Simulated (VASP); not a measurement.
# Al31GeP32 (a cell with a defect) in VASP: single point with PBEsol

Aim: the single point of Al31GeP32 (a cell with a defect) with PBEsol.

Everything below comes from runs of VASP 6.6.1. Logs are shortened: lines on timing, memory, paths and dates and some standing lists are left out, and cuts for length are marked.

### 1 The cell of the first run

The cell holds a defect, 64 atoms: a = 10.940 Å, b = 10.940 Å, c = 10.940 Å, α = 90.00°, β = 90.00°, γ = 90.00°.

### 2 Single point, PBEsol

The input, INCAR:

```
SYSTEM = Al31GeP32
PREC     = Accurate       ! precision mode
ENCUT    = 410            ! plane-wave cutoff, eV
EDIFF    = 1E-6           ! SCF threshold, eV
ISMEAR   = -1             ! smearing method
SIGMA    = 0.05           ! smearing width, eV
LREAL    = Auto         
LASPH    = .TRUE.         ! aspherical terms in the spheres
NELM     = 120            ! most SCF steps
ALGO     = Normal         ! electronic algorithm
ISIF     = 2              ! what is computed and relaxed
LWAVE    = .FALSE.        ! write WAVECAR
LCHARG   = .FALSE.        ! write CHGCAR
GGA      = PS             ! functional
NBANDS   = 172            ! bands
NELECT   = 268.0        
ISYM     = 0            
GGA_COMPAT= .FALSE.
```

The input, KPOINTS:

```
Automatic mesh
0
Gamma
  1 1 1
  0.25 0.25 0.25
```

The input, POSCAR:

```
Al31GeP32
1.0
   10.9400000000      0.0000000000      0.0000000000
    0.0000000000     10.9400000000      0.0000000000
    0.0000000000      0.0000000000     10.9400000000
Al Ge P
31 1 32
Direct
    0.0005030000      0.0002960000      0.0004630000
    0.9965670000      0.9964900000      0.4988920000
    0.9966390000      0.4988040000      0.9964940000
    0.0016880000      0.5007520000      0.5010070000
    0.4988870000      0.9964450000      0.9966570000
    0.5010140000      0.0016360000      0.5008820000
    0.5009010000      0.5008380000      0.0016980000
    0.2515350000      0.2513020000      0.0003470000
    0.2498040000      0.2497900000      0.5029640000
    0.2491350000      0.7504340000      0.9999620000
    0.2494010000      0.7546360000      0.5000460000
    0.7507510000      0.2492350000      0.9999230000
    0.7546890000      0.2491740000      0.5001160000
    0.7496250000      0.7496970000      0.9981640000
    0.7460880000      0.7459120000      0.4978330000
    0.2515050000      0.0001460000      0.2514380000
    0.2493300000      0.9998660000      0.7506520000
    0.2500150000      0.5028330000      0.2497090000
    0.2493140000      0.4999960000      0.7548020000
    0.7506000000      0.9999480000      0.2492900000
    0.7497970000      0.9980170000      0.7496320000
    0.7547780000      0.4999850000      0.2493260000
    0.7458790000      0.4978470000      0.7458800000
    0.0004150000      0.2514380000      0.2515220000
    0.9999920000      0.2491060000      0.7506400000
    0.9999070000      0.7506720000      0.2492760000
    0.9982190000      0.7494450000      0.7497970000
    0.5030290000      0.2495940000      0.2499950000
    0.5000190000      0.2493780000      0.7547290000
    0.5000770000      0.7546070000      0.2493250000
    0.4978820000      0.7459150000      0.7459580000
    0.4866990000      0.4865030000      0.4866920000
    0.1261060000      0.1260390000      0.1261530000
    0.1227590000      0.1225980000      0.6243020000
    0.1226940000      0.6242090000      0.1228700000
    0.1273040000      0.6263860000      0.6263440000
    0.6243230000      0.1226930000      0.1226830000
    0.6264040000      0.1271360000      0.6265860000
    0.6265200000      0.6263260000      0.1272780000
    0.6168480000      0.6167660000      0.6166690000
    0.3765190000      0.3761180000      0.1274000000
    0.3704370000      0.3705550000      0.6374290000
    0.3744670000      0.8757970000      0.1239850000
    0.3754970000      0.8770500000      0.6256620000
    0.8760920000      0.3745130000      0.1239610000
    0.8770380000      0.3752290000      0.6257340000
    0.8747360000      0.8748210000      0.1238580000
    0.8716900000      0.8713270000      0.6242240000
    0.3762540000      0.1272400000      0.3764390000
    0.3746540000      0.1239050000      0.8760270000
    0.3705390000      0.6372990000      0.3705300000
    0.3754190000      0.6256490000      0.8770180000
    0.8760600000      0.1239650000      0.3745270000
    0.8749020000      0.1236980000      0.8748890000
    0.8771870000      0.6255720000      0.3753800000
    0.8713980000      0.6240440000      0.8715870000
    0.1274430000      0.3763480000      0.3763350000
    0.1240560000      0.3743250000      0.8760520000
    0.1240520000      0.8759650000      0.3745650000
    0.1238990000      0.8747580000      0.8747940000
    0.6374530000      0.3703920000      0.3705390000
    0.6256840000      0.3753800000      0.8771340000
    0.6257200000      0.8769010000      0.3753770000
    0.6241520000      0.8715330000      0.8714740000
```

Potentials or basis: VASP PAW PBE potentials, release 64 (Al, Ge_d, P).

Started as:

```sh
$ cat potpaw_PBE.64/Al/POTCAR potpaw_PBE.64/Ge_d/POTCAR potpaw_PBE.64/P/POTCAR > POTCAR
$ mpirun -np 1 vasp_std > vasp.out
```

OUTCAR:

```text
SYSTEM = Al31GeP32
   PREC = Accurate
   ENCUT = 410
   EDIFF = 1E-6
   ISMEAR = -1
   LREAL = Auto
   LASPH = .TRUE.
   NELM = 120
   ISIF = 2
   GGA = PS
   NELECT = 268.0
   ISYM = 0

 ion  position               nearest neighbor table
   1  0.001  0.000  0.000-  54 2.37  60 2.37  47 2.37  33 2.38
   2  0.997  0.996  0.499-  59 2.35  53 2.35  48 2.37  34 2.39
   3  0.997  0.499  0.996-  45 2.35  58 2.35  56 2.37  35 2.39
   4  0.002  0.501  0.501-  57 2.37  46 2.37  55 2.37  36 2.38
   5  0.499  0.996  0.997-  50 2.35  43 2.35  64 2.37  37 2.39
   6  0.501  0.002  0.501-  49 2.37  44 2.37  63 2.37  38 2.38
[... 56 lines left out ...]
  63  0.626  0.877  0.375-  30 2.36  20 2.36  15 2.36   6 2.37
  64  0.624  0.872  0.871-  21 2.36  14 2.36   5 2.37  31 2.38

IMPORTANT INFORMATION: All symmetrisations will be switched off!
NOSYMM: (Re-)initialisation of all symmetry stuff for point group C_1.

----------------------------------------------------------------------------------------

                                     Primitive cell

  volume of cell :    1309.3386

  direct lattice vectors                    reciprocal lattice vectors
    10.940000000  0.000000000  0.000000000     0.091407678  0.000000000  0.000000000
     0.000000000 10.940000000  0.000000000     0.000000000  0.091407678  0.000000000
     0.000000000  0.000000000 10.940000000     0.000000000  0.000000000  0.091407678

  length of vectors
    10.940000000 10.940000000 10.940000000     0.091407678  0.091407678  0.091407678

  position of ions in fractional coordinates (direct lattice)
     0.000503000  0.000296000  0.000463000
     0.996567000  0.996490000  0.498892000
     0.996639000  0.498804000  0.996494000
     0.001688000  0.500752000  0.501007000
     0.498887000  0.996445000  0.996657000
     0.501014000  0.001636000  0.500882000
[... 56 lines left out ...]
     0.625720000  0.876901000  0.375377000
     0.624152000  0.871533000  0.871474000

  ion indices of the primitive-cell ions
   primitive index   ion index
                 1           1
                 2           2
                 3           3
                 4           4
                 5           5
                 6           6
[... 56 lines left out ...]
                63          63
                64          64

----------------------------------------------------------------------------------------

 KPOINTS: Automatic mesh

Automatic generation of k-mesh.
 Grid dimensions read from file:
 generate k-points for:    1    1    1

 Generating k-lattice:

  Cartesian coordinates                     Fractional coordinates (reciprocal lattice)
     0.091407678  0.000000000  0.000000000     1.000000000  0.000000000  0.000000000
     0.000000000  0.091407678  0.000000000     0.000000000  1.000000000  0.000000000
     0.000000000  0.000000000  0.091407678     0.000000000  0.000000000  1.000000000

  Length of vectors
     0.091407678  0.091407678  0.091407678

  Shift w.r.t. Gamma in fractional coordinates (k-lattice)
     0.250000000  0.250000000  0.250000000

 Subroutine IBZKPT returns following result:
 ===========================================

 Found      4 irreducible k-points:

 Following reciprocal coordinates:
            Coordinates               Weight
  0.250000  0.250000  0.250000      2.000000
 -0.250000  0.250000  0.250000      2.000000
 -0.250000 -0.250000  0.250000      2.000000
  0.250000 -0.250000  0.250000      2.000000
   k-points           NKPTS =      4   k-points in BZ     NKDIM =      4   number of bands    NBANDS=    172
   number of dos      NEDOS =    301   number of ions     NIONS =     64
   total plane-waves  NPLWV = 373248
   dimension x,y,z NGX =    72 NGY =   72 NGZ =   72
   dimension x,y,z NGXF=   144 NGYF=  144 NGZF=  144
   ions per type =              31   1  32
   NGX,Y,Z   is equivalent  to a cutoff of  10.94, 10.94, 10.94 a.u.
   NGXF,Y,Z  is equivalent  to a cutoff of  21.88, 21.88, 21.88 a.u.
 SYSTEM =  Al31GeP32
   PREC   = accura    normal or accurate (medium, high low for compatibility)
   ISTART =      0    job   : 0-new  1-cont  2-samecut
   ICHARG =      2    charge: 1-file 2-atom 10-const
   ISPIN  =      1    spin polarized calculation?
   LNONCOLLINEAR =      F non collinear calculations
   LSORBIT =      F    spin-orbit coupling
   LASPH  =      T    aspherical Exc in radial PAW
   ENCUT  =  410.0 eV  30.13 Ry    5.49 a.u.  18.06 18.06 18.06*2*pi/ulx,y,z
   NELM   =    120;   NELMIN=  2; NELMDL= -5     # of ELM steps
   EDIFF  = 0.1E-05   stopping-criterion for ELM
   LREAL  =      T    real-space projection
   EDIFFG = 0.1E-04   stopping-criterion for IOM
   NSW    =      0    number of steps for IOM
   IBRION =     -1    ionic relax: 0-MD 1-quasi-New 2-CG
   NFREE  =      0    steps in history (QN), initial steepest desc. (CG)
   ISIF   =      2    stress and relaxation
   ISYM   =      0    0-nonsym 1-usesym 2-fastsym
   POTIM  = 0.5000    time-step for ionic-motion
   TEBEG  =    0.0;   TEEND  =   0.0 temperature during run
   PSTRESS=    0.0 pullay stress
   NELECT =     268.0000    total number of electrons
   NUPDOWN=      -1.0000    fix difference up-down
   EMIN   =  10.00;   EMAX   =-10.00  energy-range for DOS
   EFERMI =   0.00;   METHOD = LEGACY
   ISMEAR =    -1;   SIGMA  =   0.05  broadening in eV -4-tet -1-fermi 0-gaus
   EFERMI_NEDOS =   21; number of points for ismear=-14 and -15
   IALGO  =     38    algorithm
   IMIX   =      4    mixing-type and parameters
     AMIX     =   0.40;   BMIX     =  1.00
     AMIX_MAG =   1.60;   BMIX_MAG =  1.00
  volume/ion in A,a.u.               =      20.46       138.06
  Fermi-wavevector in a.u.,A,eV,Ry     =   0.964797  1.823201 12.664745  0.930833
  Thomas-Fermi vector in A             =   2.094459
   LORBIT       =      0    0 simple, 1 ext, 2 COOP (PROOUT), +10 PAW based schemes
   GGA     = PS    functional components
   LHFCALC =     F    Hartree Fock is set to
   AEXX    =    0.0000 exact exchange contribution
   IVDW    =     0    specifies the selected vdW correction
   LEPSILON=     F    determine dielectric tensor
   LRPA    =     F    only Hartree local field effects (RPA)
 non-spin polarized calculation
  energy-cutoff  :      410.00
  volume of cell :     1309.34
 maximum number of plane-waves:     24717
   NGX = 37   NGY = 37   NGZ = 37

 number of electron     268.0000049 magnetization

 Free energy of the ion-electron system (eV)
  ---------------------------------------------------
  ext. energy  EPLUGINS =         0.00000000
  ---------------------------------------------------
  free energy    TOTEN  =      -344.48514014 eV

  energy without entropy =     -344.40404708  energy(sigma->0) =     -344.44459361

 E-fermi :   6.2254     XC(G=0):  -9.3916

 val. band max:        6.1499128590   @ k =  -0.2500   0.2500   0.2500
 cond. band min:       6.3151751805   @ k =   0.2500  -0.2500   0.2500
 fundamental gap:      0.1652623215
 Fermi energy:         6.2253512855

 k-point     1 :       0.2500    0.2500    0.2500
  band No.  band energies     occupation
      1     -19.1387      2.00000
      2     -19.1379      2.00000
      3     -19.1378      2.00000
      4     -19.1177      2.00000
      5     -19.1177      2.00000
      6      -6.9493      2.00000
[... 138 lines left out ...]
    145       7.6375      0.00000
    146       7.6553      0.00000

 k-point     2 :      -0.2500    0.2500    0.2500
  band No.  band energies     occupation
      1     -19.1387      2.00000
      2     -19.1379      2.00000
      3     -19.1378      2.00000
      4     -19.1177      2.00000
      5     -19.1177      2.00000
      6      -6.9472      2.00000
[... 138 lines left out ...]
    145       7.6410      0.00000
    146       7.6458      0.00000

 k-point     3 :      -0.2500   -0.2500    0.2500
  band No.  band energies     occupation
      1     -19.1387      2.00000
      2     -19.1379      2.00000
      3     -19.1378      2.00000
      4     -19.1177      2.00000
      5     -19.1177      2.00000
      6      -6.9472      2.00000
[... 138 lines left out ...]
    145       7.6412      0.00000
    146       7.6456      0.00000

 k-point     4 :       0.2500   -0.2500    0.2500
  band No.  band energies     occupation
      1     -19.1387      2.00000
      2     -19.1379      2.00000
      3     -19.1378      2.00000
      4     -19.1177      2.00000
      5     -19.1177      2.00000
      6      -6.9472      2.00000
[... 138 lines left out ...]
    145       7.6412      0.00000
    146       7.6460      0.00000
 [bands above 146 left out]

------------------------ aborting loop because EDIFF is reached ----------------------------------------

  FORCE on cell =-STRESS in cart. coord.  units (eV):
  Direction    XX          YY          ZZ          XY          YZ          ZX
  --------------------------------------------------------------------------------------
  -------------------------------------------------------------------------------------
  Total        9.7010879      9.6911878      9.6957658     -3.1986691     -3.1802639     -3.2100824
  in kB       11.8707745     11.8586602     11.8642621     -3.9140640     -3.8915425     -3.9280301
  external PRESSURE =      11.8645656 kB  Pullay stress =       0.0000000 kB

 VOLUME and BASIS-vectors are now :
 -----------------------------------------------------------------------------
  energy-cutoff  :      410.00
  volume of cell :     1309.34
      direct lattice vectors                 reciprocal lattice vectors
    10.940000000  0.000000000  0.000000000     0.091407678  0.000000000  0.000000000
     0.000000000 10.940000000  0.000000000     0.000000000  0.091407678  0.000000000
     0.000000000  0.000000000 10.940000000     0.000000000  0.000000000  0.091407678

 POSITION                                       TOTAL-FORCE (eV/Angst)
 -----------------------------------------------------------------------------------
      0.00550      0.00324      0.00507         0.044922      0.047560      0.048412
     10.90244     10.90160      5.45788         0.081293      0.079032      0.115501
     10.90323      5.45692     10.90164         0.078833      0.117514      0.084747
      0.01847      5.47823      5.48102         0.048234      0.048163      0.040896
      5.45782     10.90111     10.90343         0.115130      0.079775      0.077666
      5.48109      0.01790      5.47965         0.044612      0.044710      0.047502
[... 56 lines left out ...]
      6.84538      9.59330      4.10662        -0.026238     -0.004599     -0.009899
      6.82822      9.53457      9.53393        -0.048128     -0.014180     -0.003601
 -----------------------------------------------------------------------------------
    total drift:                               -0.002493     -0.002465     -0.001700

  FREE ENERGIE OF THE ION-ELECTRON SYSTEM (eV)
  ---------------------------------------------------
  free  energy   TOTEN  =      -344.4851401356 eV

  energy  without entropy=     -344.4040470848  energy(sigma->0) =     -344.44459361
```

It took 10 min on 1 thread of Intel Xeon Platinum 8375C at 2.90GHz (Ice Lake), shared host; peak memory 0.97 GiB.

What came out:

```
Free energy   : -344.4851 eV
Largest force : 0.502 eV/Å
```

Forces on the atoms (eV/Å):
```
Al   0.045  0.048  0.048
Al   0.081  0.079  0.116
Al   0.079  0.118  0.085
Al   0.048  0.048  0.041
Al   0.115  0.080  0.078
Al   0.045  0.045  0.048
Al   0.047  0.050  0.050
Al  -0.023 -0.026  0.095
Al  -0.030 -0.028  0.079
Al  -0.036 -0.025  0.051
Al  -0.072 -0.017  0.155
Al  -0.031 -0.042  0.053
Al  -0.023 -0.075  0.154
Al  -0.024 -0.026  0.061
Al  -0.024 -0.030  0.098
Al  -0.029  0.100 -0.025
Al  -0.037  0.054 -0.029
Al  -0.034  0.075 -0.021
Al  -0.081  0.157 -0.027
Al  -0.027  0.052 -0.040
Al  -0.022  0.065 -0.019
Al  -0.022  0.150 -0.071
Al  -0.023  0.092 -0.022
Al   0.088 -0.023 -0.030
Al   0.050 -0.041 -0.026
Al   0.055 -0.028 -0.039
Al   0.062 -0.022 -0.025
Al   0.073 -0.024 -0.033
Al   0.156 -0.075 -0.021
Al   0.154 -0.028 -0.074
Al   0.103 -0.027 -0.032
Ge   0.288  0.296  0.284
P   -0.008 -0.018 -0.013
P   -0.017 -0.015 -0.012
P   -0.019 -0.015 -0.029
P   -0.034 -0.032 -0.011
P   -0.010 -0.020 -0.015
P   -0.020 -0.028 -0.034
P   -0.034 -0.021 -0.036
P    0.000  0.007  0.012
P   -0.024 -0.014 -0.014
P   -0.086 -0.102 -0.284
P   -0.041 -0.002 -0.003
P   -0.017 -0.022 -0.029
P   -0.005 -0.053  0.005
P   -0.015 -0.006 -0.025
P   -0.002 -0.013 -0.003
P   -0.014 -0.003 -0.053
P   -0.009 -0.014 -0.023
P   -0.055 -0.001 -0.006
P   -0.087 -0.286 -0.093
P   -0.012 -0.031 -0.007
P   -0.009 -0.003 -0.044
P   -0.013 -0.001 -0.016
P   -0.022 -0.027 -0.006
P    0.001 -0.047 -0.011
P   -0.011 -0.019 -0.017
P   -0.001 -0.039 -0.009
P   -0.005 -0.010 -0.049
P   -0.005 -0.015 -0.006
P   -0.279 -0.090 -0.092
P   -0.023 -0.013 -0.025
P   -0.026 -0.005 -0.010
P   -0.048 -0.014 -0.004
```

Caveat: the cell carries a net charge on a neutralising background, which shifts energy and pressure; the cell is charged against a uniform background, so pressure and absolute levels hang on convention; the PAW data sets were made with another functional, which shifts forces and pressure a little.
